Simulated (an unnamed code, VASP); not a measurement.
**SiO2 in VASP and in the unnamed code**

```
CELL_PARAMETERS angstrom
0.03577 2.26417 2.26417
2.26417 0.03577 2.26417
2.29994 2.29994 0.00000
ATOMIC_POSITIONS crystal
Si 0.00000 0.00000 0.00000
O 0.25115 0.25115 0.24885
O 0.74885 0.74885 0.75115
```

Change from the starting cell: shear_xy strain +3.2%.

Alike in both runs: task single point; functional HSE06; k mesh 6 × 6 × 6; no spin polarisation.

```csv
,VASP,unnamed code
version,VASP 6.6.1,unnamed code
potentials or method,"VASP PAW PBE potentials, release 64 (Si, O)","plane waves, PAW"
plane-wave cutoff (eV),520,420
occupations,"gaussian, width 0.01 eV",fixed
valence electrons in the cell,16,16
```

|  | VASP | unnamed code | unnamed code less VASP |
| --- | --- | --- | --- |
| gap on the k mesh at the Fermi level (eV) | 3.59 | 3.62 | +0.029 |
| pressure (GPa) | -3.6 | -3.9 | -0.33 |
| traceless stress, the component that is largest in VASP (GPa) | 4.11 | 4.17 | +0.060 |
| rms of the force components (eV/Å) | 0.008 | 0.008 | +0.0005 |

Atom by atom the forces differ by 0.000 eV/Å (rms over components). The unnamed code's warnings: stress exchange threshold loose, stress scf threshold loose.
